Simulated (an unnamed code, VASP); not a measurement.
**Bi2Te2Se in VASP and in the unnamed code**

File INCAR:

```
PREC     = Accurate       # precision mode
ENCUT    = 520            # plane-wave cutoff, eV
EDIFF    = 1E-6           # SCF threshold, eV
ISMEAR   = -1             # smearing method
SIGMA    = 0.05           # smearing width, eV
LREAL    = F              # projectors in reciprocal space
LASPH    = T              # aspherical terms in the spheres
NELM     = 100            # most SCF steps
ALGO     = Normal         # electronic algorithm
ISIF     = 2              # what is computed and relaxed
LWAVE    = F              # write WAVECAR
LCHARG   = F              # write CHGCAR
GGA      = PS             # functional
NBANDS   = 32             # bands
```

The input KPOINTS:

```
Automatic mesh
0
Gamma
  7 7 7
```

File POSCAR:

```
Bi2Te2Se
1.0
    2.1464651786      1.2392622487     10.5145250113
   -2.1464651786      1.2392622487     10.5145250113
    0.0000000000     -2.4785244974     10.5145250113
Bi Te Se
2 2 1
Direct
    0.3917212400      0.3917212400      0.3917212400
    0.6082787600      0.6082787600      0.6082787600
    0.7804048700      0.7804048700      0.7804048700
    0.2195951300      0.2195951300      0.2195951300
    0.0000000000      0.0000000000      0.0000000000
```

input.yaml

```yaml
crystal:
  lattice:
    - [2.1464651786, 1.2392622487, 10.5145250113]
    - [-2.1464651786, 1.2392622487, 10.5145250113]
    - [0.0, -2.4785244974, 10.5145250113]
  atoms:
    - { symbol: Bi, position: [0.39172124, 0.39172124, 0.39172124] }
    - { symbol: Bi, position: [0.60827876, 0.60827876, 0.60827876] }
    - { symbol: Te, position: [0.78040487, 0.78040487, 0.78040487] }
    - { symbol: Te, position: [0.21959513, 0.21959513, 0.21959513] }
    - { symbol: Se, position: [0.0, 0.0, 0.0] }
kpoints:
  mp_grid: { grid: [7, 7, 7] }
scf:
  occupations: { method: fermi_dirac, width: 0.05 }
hamiltonian:
  xc: pbesol
  pseudopotentials: { kind: all_electron, lapw: { basis_error: 0.001 } }
output:
  forces: true
  stress: true
  eigenvalues: true
```

Change from the starting cell: volume scaled by 0.98.

Alike in both runs: task single point; functional PBEsol; k mesh 7 × 7 × 7; occupations fermi-dirac, width 0.05 eV; no spin polarisation.

|  | VASP | unnamed code |
| --- | --- | --- |
| version | VASP 6.6.1 | unnamed code |
| potentials or method | VASP PAW PBE potentials, release 64 (Bi_d, Te, Se), cutoff 520 eV | all-electron LAPW, scalar-relativistic |

|  | VASP | unnamed code | unnamed code less VASP |
| --- | --- | --- | --- |
| gap on the k mesh at the Fermi level (eV) | 0.38 | 0.39 | +0.011 |
| least direct gap on the mesh (eV) | 0.38 | 0.39 | +0.011 |
| pressure (GPa) | -0.5 | -0.5 | -0.02 |
| rms of the force components (eV/Å) | 0.074 | 0.066 | -0.0079 |

VASP's potentials were made for PBE, not for PBEsol. Atom by atom the forces differ by 0.008 eV/Å (rms over components). The unnamed code ran all-electron here, and VASP with PAW potentials.

Spin-orbit coupling is off throughout.

Cost of the runs:

- unnamed code: 36 s of wall time on 4 threads of an AMD EPYC 7R43 (Zen 3), started by `dft run input.yaml --threads 4 --pin off --max-ram 12288MiB --backend cpu --events-out ev --progress --plain --runs-dir out`.

Each time is that of a single run on a shared host, so it is rough. A time includes anything else that the run computed. The unnamed code was a development build. These times show the scale of the cost.
